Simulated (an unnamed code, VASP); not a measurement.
## K: VASP beside the unnamed code

POSCAR

```
K
1.0
    7.7516005034      0.0000000000      0.0000000000
   -3.8758002517      6.7130829559      0.0000000000
    0.0000000000      0.0000000000      4.6072683568
K
3
Direct
    1.0000000000      1.0000000000      1.0000000000
    0.3333333333      0.6666666667      0.5000000000
    0.6666666667      0.3333333333      0.5000000000
```

The input INCAR.step1:

```
PREC = Accurate
ENCUT = 550
ISMEAR = -1
SIGMA = 0.1
LREAL = F
LASPH = T
NELM = 120
NBANDS = 20
GGA = PE
ALGO = Normal
EDIFF = 1E-5
LWAVE = T
LCHARG = F
GGA_COMPAT = F
```

INCAR.step2

```
PREC = Accurate
ENCUT = 550
EDIFF = 1E-6
ISMEAR = -1
SIGMA = 0.1
LREAL = F
LASPH = T
NELM = 120
ALGO = Normal
ISIF = 2
LWAVE = F
LCHARG = T
METAGGA = R2SCAN
LMIXTAU = T
LELF = T
LVHAR = T
NBANDS = 20
ISTART = 1
GGA_COMPAT = F
```

File KPOINTS:

```
Automatic mesh
0
Gamma
  6 6 8
```

Input for the unnamed code:

```yaml
crystal:
  lattice:
    - [7.7516005034, 0.0, 0.0]
    - [-3.8758002517, 6.7130829559, 0.0]
    - [0.0, 0.0, 4.6072683568]
  atoms:
    - { symbol: K, position: [1.0, 1.0, 1.0] }
    - { symbol: K, position: [0.3333333333, 0.6666666667, 0.5] }
    - { symbol: K, position: [0.6666666667, 0.3333333333, 0.5] }
hamiltonian:
  xc: r2scan
  pseudopotentials:
    kind: paw
    paw:
      K: "pseudopotentials/K.paw"
basis:
  ecutwfc: 500
  fft_grid_basis: typed
kpoints:
  mp_grid: { grid: [6, 6, 8], shift: [0, 0, 0] }
magnetization:
  spin_polarized: false
scf:
  occupations: { method: fermi_dirac, width: 0.1 }
  lower_state_search: "off"
output:
  stress: true
```

Alike in both runs: task single point; functional r2SCAN; k mesh 6 × 6 × 8; occupations fermi-dirac, width 0.1 eV; no spin polarisation.

|  | VASP | unnamed code |
| --- | --- | --- |
| version | VASP 6.6.1 | unnamed code |
| potentials or method | VASP PAW PBE potentials, release 64 (K_sv) | plane waves (500 eV) with PAW, scalar-relativistic |
| plane-wave cutoff (eV) | 550 | 500 |
| valence electrons in the cell | 27 | 27 |

```csv
,VASP,unnamed code,unnamed code less VASP
pressure (GPa),-0.1,-0.1,+0.01
```

VASP's potentials were made for PBE, not for r2SCAN.

How long it took:

- unnamed code: 31 s of wall time on 1 thread of an Intel Xeon Platinum 8259CL (Skylake/Cascade Lake), started by `dft run input.yaml --threads 1 --pin off --max-ram 3584MiB --backend cpu --events-out ev --progress --plain --runs-dir out`.

Each time is that of a single run on a host shared with other jobs, which can slow it. A run may also have computed things that aren't shown. The unnamed code was a development build. These times show the scale of the cost.
